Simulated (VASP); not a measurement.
# InO in VASP: further runs

The runs below take InO through single point, with PBE.

All numbers are computed with VASP 6.6.1; they aren't measurements. Logs are shortened: lines on timing, memory, paths and dates and some standing lists are left out, and cuts for length are marked.

### 1 The cell of the first run

The cell holds a slab with vacuum, 8 atoms: a = 3.450 Å, b = 5.975 Å, c = 15.867 Å, α = 90.00°, β = 90.00°, γ = 90.00°.

### 2 Single point, PBE

Contents of INCAR:

```
SYSTEM = InO
ALGO = Normal
EDIFF = 1E-6
ENCUT = 520
GGA = PE
ISIF = 2
ISMEAR = 0
LASPH = .True.
LCHARG = .False.
LREAL = .False.
LWAVE = .False.
NBANDS = 48
NELM = 60
PREC = Accurate
SIGMA = 0.1
```

Contents of KPOINTS:

```
k-points
0
Gamma
  4 2 1
  0 0 0
```

Contents of POSCAR:

```
InO
1.0
    1.7247875905     -2.9874197391      0.0000000000
   -5.1743627716     -2.9874197391      0.0000000000
    0.0000000000      0.0000000000    -15.8668820442
In O
4 4
Direct
    1.0000000000      0.6666666667      0.4099595614
    0.5000000000      0.1666666667      0.4099595614
    1.0000000000      0.6666666667      0.5900404386
    0.5000000000      0.1666666667      0.5900404386
    0.5000000000      0.5000000000      0.3602948864
    0.0000000000      0.0000000000      0.3602948864
    0.5000000000      0.5000000000      0.6397051136
    0.0000000000      0.0000000000      0.6397051136
```

Potentials or basis: VASP PAW PBE potentials, release 64 (In_d, O).

The run is started by

```
> cat potpaw_PBE.64/In_d/POTCAR potpaw_PBE.64/O/POTCAR > POTCAR
> mpirun -np 1 vasp_std > vasp.out
```

OUTCAR:

```text
SYSTEM = InO
   EDIFF = 1E-6
   ENCUT = 520
   GGA = PE
   ISIF = 2
   ISMEAR = 0
   LASPH = .True.
   LREAL = .False.
   NELM = 60
   PREC = Accurate

 ion  position               nearest neighbor table
   1  0.000  0.667  0.410-   6 2.14   5 2.14   5 2.14   3 2.86   2 3.45   2 3.45   2 3.45   2 3.45

   2  0.500  0.167  0.410-   5 2.14   6 2.14   6 2.14   4 2.86   1 3.45   1 3.45   1 3.45   1 3.45

   3  0.000  0.667  0.590-   8 2.14   7 2.14   7 2.14   1 2.86   4 3.45   4 3.45   4 3.45   4 3.45

   4  0.500  0.167  0.590-   7 2.14   8 2.14   8 2.14   2 2.86   3 3.45   3 3.45   3 3.45   3 3.45

   5  0.500  0.500  0.360-   2 2.14   1 2.14   1 2.14
   6  0.000  0.000  0.360-   1 2.14   2 2.14   2 2.14
   7  0.500  0.500  0.640-   4 2.14   3 2.14   3 2.14
   8  0.000  0.000  0.640-   3 2.14   4 2.14   4 2.14

  LATTYP: Found a simple orthorhombic cell.
 ALAT       =     3.4495751811
 B/A-ratio  =     1.7320508076
 C/A-ratio  =     4.5996626284

  Lattice vectors:

 A1 = (   1.7247875905,  -2.9874197391,   0.0000000000)
 A2 = (  -5.1743627716,  -2.9874197391,   0.0000000000)
 A3 = (   0.0000000000,   0.0000000000, -15.8668820442)

Analysis of symmetry for initial positions (statically):
=====================================================================
 Subroutine PRICEL returns following result:

  LATTYP: Found a hexagonal cell.
 ALAT       =     3.4495751811
 C/A-ratio  =     4.5996626284

  Lattice vectors:

 A1 = (  -1.7247875905,   2.9874197391,   0.0000000000)
 A2 = (   3.4495751811,   0.0000000000,   0.0000000000)
 A3 = (   0.0000000000,   0.0000000000, -15.8668820442)

   2 primitive cells build up your supercell.

 Routine SETGRP: Setting up the symmetry group for a
 simple orthorhombic supercell.

 Subroutine GETGRP returns: Found  4 space group operations
 (whereof  4 operations were pure point group operations)
 out of a pool of  8 trial point group operations.

The static configuration has the point symmetry C_2v.

Analysis of symmetry for dynamics (positions and initial velocities):
=====================================================================
 Subroutine PRICEL returns following result:

  LATTYP: Found a hexagonal cell.
 ALAT       =     3.4495751811
 C/A-ratio  =     4.5996626284

  Lattice vectors:

 A1 = (  -1.7247875905,   2.9874197391,   0.0000000000)
 A2 = (   3.4495751811,   0.0000000000,   0.0000000000)
 A3 = (   0.0000000000,   0.0000000000, -15.8668820442)

   2 primitive cells build up your supercell.

 Routine SETGRP: Setting up the symmetry group for a
 simple orthorhombic supercell.

 Subroutine GETGRP returns: Found  4 space group operations
 (whereof  4 operations were pure point group operations)
 out of a pool of  8 trial point group operations.

The dynamic configuration has the point symmetry C_2v.

 Subroutine INISYM returns: Found  4 space group operations
 (whereof  4 operations are pure point group operations),
 and found     2 'primitive' translations

----------------------------------------------------------------------------------------

                                     Primitive cell

  volume of cell :     163.5134

  direct lattice vectors                    reciprocal lattice vectors
    -1.724787590  2.987419739  0.000000000     0.000000000  0.334737026  0.000000000
     3.449575181  0.000000000  0.000000000     0.289890768  0.167368513  0.000000000
     0.000000000  0.000000000-15.866882044     0.000000000  0.000000000 -0.063024355

  length of vectors
     3.449575181  3.449575181 15.866882044     0.334737026  0.334737026  0.063024355

  position of ions in fractional coordinates (direct lattice)
     0.333333333  0.666666667  0.409959561
     0.333333333  0.666666667  0.590040439
     0.000000000  0.000000000  0.360294886
     0.000000000  0.000000000  0.639705114

  ion indices of the primitive-cell ions
   primitive index   ion index
                 1           1
                 2           3
                 3           6
                 4           8

----------------------------------------------------------------------------------------

 KPOINTS: k-points

Automatic generation of k-mesh.
 Grid dimensions read from file:
 generate k-points for:    4    2    1

 Generating k-lattice:

  Cartesian coordinates                     Fractional coordinates (reciprocal lattice)
     0.036236346 -0.062763192  0.000000000     0.250000000  0.000000000  0.000000000
    -0.072472692 -0.041842128  0.000000000     0.000000000  0.500000000  0.000000000
     0.000000000  0.000000000 -0.063024355     0.000000000  0.000000000  1.000000000

  Length of vectors
     0.072472692  0.083684257  0.063024355

  Shift w.r.t. Gamma in fractional coordinates (k-lattice)
     0.000000000  0.000000000  0.000000000

 Subroutine IBZKPT returns following result:
 ===========================================

 Found      6 irreducible k-points:

 Following reciprocal coordinates:
            Coordinates               Weight
  0.000000  0.000000  0.000000      1.000000
  0.250000  0.000000  0.000000      2.000000
  0.500000  0.000000  0.000000      1.000000
  0.000000  0.500000  0.000000      1.000000
  0.250000  0.500000  0.000000      2.000000
  0.500000  0.500000  0.000000      1.000000
   k-points           NKPTS =      6   k-points in BZ     NKDIM =      6   number of bands    NBANDS=     48
   number of dos      NEDOS =    301   number of ions     NIONS =      8
   total plane-waves  NPLWV = 161280
   dimension x,y,z NGX =    28 NGY =   48 NGZ =  120
   dimension x,y,z NGXF=    56 NGYF=   96 NGZF=  240
   ions per type =               4   4
   NGX,Y,Z   is equivalent  to a cutoff of  13.49, 13.36, 12.57 a.u.
   NGXF,Y,Z  is equivalent  to a cutoff of  26.99, 26.71, 25.15 a.u.
 SYSTEM =  InO
   PREC   = accura    normal or accurate (medium, high low for compatibility)
   ISTART =      0    job   : 0-new  1-cont  2-samecut
   ICHARG =      2    charge: 1-file 2-atom 10-const
   ISPIN  =      1    spin polarized calculation?
   LNONCOLLINEAR =      F non collinear calculations
   LSORBIT =      F    spin-orbit coupling
   LASPH  =      T    aspherical Exc in radial PAW
   ENCUT  =  520.0 eV  38.22 Ry    6.18 a.u.   6.41 11.11 29.50*2*pi/ulx,y,z
   NELM   =     60;   NELMIN=  2; NELMDL= -5     # of ELM steps
   EDIFF  = 0.1E-05   stopping-criterion for ELM
   LREAL  =      F    real-space projection
   EDIFFG = 0.1E-04   stopping-criterion for IOM
   NSW    =      0    number of steps for IOM
   IBRION =     -1    ionic relax: 0-MD 1-quasi-New 2-CG
   NFREE  =      0    steps in history (QN), initial steepest desc. (CG)
   ISIF   =      2    stress and relaxation
   ISYM   =      2    0-nonsym 1-usesym 2-fastsym
   POTIM  = 0.5000    time-step for ionic-motion
   TEBEG  =    0.0;   TEEND  =   0.0 temperature during run
   PSTRESS=    0.0 pullay stress
   NELECT =      76.0000    total number of electrons
   NUPDOWN=      -1.0000    fix difference up-down
   EMIN   =  10.00;   EMAX   =-10.00  energy-range for DOS
   EFERMI =   0.00;   METHOD = LEGACY
   ISMEAR =     0;   SIGMA  =   0.10  broadening in eV -4-tet -1-fermi 0-gaus
   EFERMI_NEDOS =   21; number of points for ismear=-14 and -15
   IALGO  =     38    algorithm
   IMIX   =      4    mixing-type and parameters
     AMIX     =   0.40;   BMIX     =  1.00
     AMIX_MAG =   1.60;   BMIX_MAG =  1.00
  volume/ion in A,a.u.               =      40.88       275.86
  Fermi-wavevector in a.u.,A,eV,Ry     =   1.006510  1.902029 13.783558  1.013063
  Thomas-Fermi vector in A             =   2.139257
   LORBIT       =      0    0 simple, 1 ext, 2 COOP (PROOUT), +10 PAW based schemes
   GGA     = PE    functional components
   LHFCALC =     F    Hartree Fock is set to
   AEXX    =    0.0000 exact exchange contribution
   IVDW    =     0    specifies the selected vdW correction
   LEPSILON=     F    determine dielectric tensor
   LRPA    =     F    only Hartree local field effects (RPA)
 non-spin polarized calculation
 Gauss-broadening in eV      SIGMA  =   0.10
  energy-cutoff  :      520.00
  volume of cell :      327.03
 maximum number of plane-waves:      8870
 NGX is ok and might be reduce to    28
   NGX = 13   NGY = 23   NGZ = 59

 number of electron      76.0000003 magnetization

 Free energy of the ion-electron system (eV)
  ---------------------------------------------------
  ext. energy  EPLUGINS =         0.00000000
  ---------------------------------------------------
  free energy    TOTEN  =       -38.81503759 eV

  energy without entropy =      -38.81449491  energy(sigma->0) =      -38.81476625

 E-fermi :  -1.4241     XC(G=0):  -4.8921

 val. band max:       -1.6226756960   @ k =   0.2500   0.0000   0.0000
 cond. band min:      -1.2424561010   @ k =   0.0000   0.0000   0.0000
 fundamental gap:      0.3802195950
 Fermi energy:        -1.4240912746

 k-point     1 :       0.0000    0.0000    0.0000
  band No.  band energies     occupation
      1     -19.2881      2.00000
      2     -19.2681      2.00000
      3     -19.1769      2.00000
      4     -19.1675      2.00000
      5     -15.1481      2.00000
      6     -15.1432      2.00000
[... 40 lines left out ...]
     47       6.4875      0.00000
     48       6.5461      0.00000

 k-point     2 :       0.2500    0.0000    0.0000
  band No.  band energies     occupation
      1     -19.2332      2.00000
      2     -19.2191      2.00000
      3     -19.1666      2.00000
      4     -19.1586      2.00000
      5     -15.1828      2.00000
      6     -15.1008      2.00000
[... 40 lines left out ...]
     47       5.3170      0.00000
     48       5.6258      0.00000

 k-point     3 :       0.5000    0.0000    0.0000
  band No.  band energies     occupation
      1     -19.1743      2.00000
      2     -19.1743      2.00000
      3     -19.1656      2.00000
      4     -19.1656      2.00000
      5     -15.1213      2.00000
      6     -15.1213      2.00000
[... 40 lines left out ...]
     47       5.2517      0.00000
     48       5.2517      0.00000

 k-point     4 :       0.0000    0.5000    0.0000
  band No.  band energies     occupation
      1     -19.2214      2.00000
      2     -19.2214      2.00000
      3     -19.2084      2.00000
      4     -19.2084      2.00000
      5     -15.1741      2.00000
      6     -15.1741      2.00000
[... 40 lines left out ...]
     47       5.5823      0.00000
     48       5.5823      0.00000

 k-point     5 :       0.2500    0.5000    0.0000
  band No.  band energies     occupation
      1     -19.1957      2.00000
      2     -19.1957      2.00000
      3     -19.1851      2.00000
      4     -19.1851      2.00000
      5     -15.1541      2.00000
      6     -15.1541      2.00000
[... 40 lines left out ...]
     47       5.4634      0.00000
     48       5.4634      0.00000

 k-point     6 :       0.5000    0.5000    0.0000
  band No.  band energies     occupation
      1     -19.1770      2.00000
      2     -19.1770      2.00000
      3     -19.1676      2.00000
      4     -19.1676      2.00000
      5     -15.1483      2.00000
      6     -15.1483      2.00000
[... 40 lines left out ...]
     47       6.6721      0.00000
     48       6.6721      0.00000

------------------------ aborting loop because EDIFF is reached ----------------------------------------

  FORCE on cell =-STRESS in cart. coord.  units (eV):
  Direction    XX          YY          ZZ          XY          YZ          ZX
  --------------------------------------------------------------------------------------
  -------------------------------------------------------------------------------------
  Total        0.4431472      0.3957689     -0.0495297      0.0410308      0.0000000      0.0000000
  in kB        2.1710766      1.9389599     -0.2426568      0.2010190      0.0000000      0.0000000
  external PRESSURE =       1.2891266 kB  Pullay stress =       0.0000000 kB

 VOLUME and BASIS-vectors are now :
 -----------------------------------------------------------------------------
  energy-cutoff  :      520.00
  volume of cell :      327.03
      direct lattice vectors                 reciprocal lattice vectors
     1.724787591 -2.987419739  0.000000000     0.144945384 -0.251052770  0.000000000
    -5.174362772 -2.987419739  0.000000000    -0.144945384 -0.083684257  0.000000000
     0.000000000  0.000000000-15.866882044     0.000000000  0.000000000 -0.063024355

 POSITION                                       TOTAL-FORCE (eV/Angst)
 -----------------------------------------------------------------------------------
     -3.44958     -1.99161     -6.50478        -0.006333     -0.003657     -0.059613
     -0.00000     -1.99161     -6.50478        -0.006333     -0.003657     -0.059613
     -3.44958     -1.99161     -9.36210        -0.006333     -0.003657      0.059613
     -0.00000     -1.99161     -9.36210        -0.006333     -0.003657      0.059613
     -1.72479     -2.98742     -5.71676         0.006333      0.003657      0.047098
      0.00000      0.00000     -5.71676         0.006333      0.003657      0.047098
     -1.72479     -2.98742    -10.15013         0.006333      0.003657     -0.047098
      0.00000      0.00000    -10.15013         0.006333      0.003657     -0.047098
 -----------------------------------------------------------------------------------
    total drift:                               -0.000034     -0.000019     -0.000000

  FREE ENERGIE OF THE ION-ELECTRON SYSTEM (eV)
  ---------------------------------------------------
  free  energy   TOTEN  =       -38.8150375920 eV

  energy  without entropy=      -38.8144949093  energy(sigma->0) =      -38.81476625
```

Wall time 99 s (1 thread of AMD EPYC 9R45 (Zen 5), shared host); peak memory 0.39 GiB.

What came out:

```
Free energy            : -38.8150 eV
Largest force          : 0.060 eV/Å
Band gap on the k mesh : 0.38 eV
```

Forces in eV/Å, atoms in the order of the input:
```
In  -0.006 -0.004 -0.060
In  -0.006 -0.004 -0.060
In  -0.006 -0.004  0.060
In  -0.006 -0.004  0.060
O    0.006  0.004  0.047
O    0.006  0.004  0.047
O    0.006  0.004 -0.047
O    0.006  0.004 -0.047
```

Levels at points of the mesh, in eV from the valence-band top:
```
           k point  band 35  band 36  band 37  band 38  band 39  band 40  band 41  band 42
(0.00, 0.00, 0.00)    -1.66    -1.66    -0.72    -0.19     0.38     2.34     3.30     4.18
(0.50, 0.00, 0.00)    -1.88    -1.88    -0.07    -0.07     3.59     3.59     4.24     4.24
(0.00, 0.50, 0.00)    -2.08    -2.08    -0.29    -0.29     2.25     2.25     4.37     4.37
(0.50, 0.50, 0.00)    -1.95    -1.95    -0.19    -0.19     2.34     2.34     4.18     4.18
```

Caveat: the k points lie up to 0.53 Å⁻¹ apart; there is no dipole correction, which matters where the two faces differ; spin-orbit coupling is left out, which moves the levels of the heavy elements.

(Continued in part 2 of 2.)
